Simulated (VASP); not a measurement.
Set up this calculation in VASP 6.6.1, as the native input.

| Item | Value |
| --- | --- |
| Task | single point |
| Functional | PBE |
| Potentials or basis | VASP PAW PBE potentials, release 64 (Y_sv, Re) |
| Cutoff | 600 eV |
| k mesh | 8 × 8 × 8 |
| Occupations | methfessel-paxton, width 0.001 eV |
| Spin | no spin polarisation |
| Dipole correction | no |
| Further INCAR settings | ALGO = Normal; EDIFF = 1e-06; NBANDS = 24 |

The structure of YRe3 lies in POSCAR:

```
YRe3
1.0
    4.1143635288      0.0000000000      0.0000000000
    0.0000000000      4.1143635288      0.0000000000
    0.0000000000      0.0000000000      4.1143635288
Y Re
1 3
Direct
    0.0000000000      0.0000000000      0.0000000000
    0.0000000000      0.5000000000      0.5000000000
    0.5000000000      0.5000000000      0.0000000000
    0.5000000000      0.0000000000      0.5000000000
```

These files were run (other wordings do the same):

INCAR

```
PREC = Accurate ; ENCUT = 600
EDIFF = 1E-6 ; ISMEAR = 1
SIGMA = 0.001 ; LREAL = F
LASPH = T ; NELM = 120
ALGO = Normal ; ISIF = 2
LWAVE = F ; LCHARG = F
GGA = PE ; NBANDS = 24
GGA_COMPAT = F
```

KPOINTS

```
Automatic mesh
0
Gamma
  8 8 8
```

Potentials or basis: VASP PAW PBE potentials, release 64 (Y_sv, Re).

Command:

```console
$ cat potpaw_PBE.64/Y_sv/POTCAR potpaw_PBE.64/Re/POTCAR > POTCAR
$ mpirun -np 1 vasp_std > vasp.out
```

Results of the run:

```json
{
  "Pressure": "-0.4 GPa",
  "Band gap on the k mesh": "zero (bands 16 and 17 overlap by 2.04 eV)"
}
```

Caveat: spin-orbit coupling is left out, which moves the levels of the heavy elements.

It took 46 s on 1 thread of Intel Xeon 8481C (shared host), peak memory 0.27 GiB.
